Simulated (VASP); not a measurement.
Fe: single point with LDA

Crystal: Fe.

```
Fe
1.0
     2.43416    0.00000    0.00000
    -1.21708    2.10804    0.00000
     0.00000    0.00000    3.84193
Fe
2
Cartesian
  0.0000 1.4054 0.9605
  1.2171 0.7027 2.8815
```

```
Program             : VASP 6.6.1
Task                : single point
Functional          : LDA
Potentials or basis : VASP PAW LDA potentials, release 64 (Fe)
Cutoff              : 520 eV
k mesh              : 15 × 15 × 10
Occupations         : gaussian, width 0.05 eV
Spin                : no spin polarisation
```

```
Pressure               : -10.8 GPa
Band gap on the k mesh : zero (band 8 reaches 8.04 eV, above the bottom of band 9 at 6.17 eV)
```

Stress tensor (GPa, compression positive):
```
-11.13   0.00   0.00
  0.00 -11.13   0.00
  0.00   0.00 -10.11
```

Levels at points of the mesh, in eV from the Fermi level:
| k point | band 4 | band 5 | band 6 | band 7 | band 8 | band 9 | band 10 | band 11 | band 12 | band 13 |
| --- | --- | --- | --- | --- | --- | --- | --- | --- | --- | --- |
| (0.00, 0.00, 0.00) | -1.75 | -1.60 | -1.25 | -1.25 | -0.90 | -0.90 | 0.64 | 0.76 | 0.76 | 9.16 |
| (0.00, 0.00, 0.50) | -2.16 | -1.87 | -1.87 | -1.87 | -1.87 | 0.34 | 0.34 | 0.34 | 0.34 | 17.64 |

Wall time 20 s on 1 thread of Intel(R) Xeon(R) 6975P-C (Granite Rapids), on a shared host, peak memory 0.15 GiB.

Caveat: the run has no spin polarisation. Spin polarisation is off, so any magnetic state and its effect on volume and gap are missing.
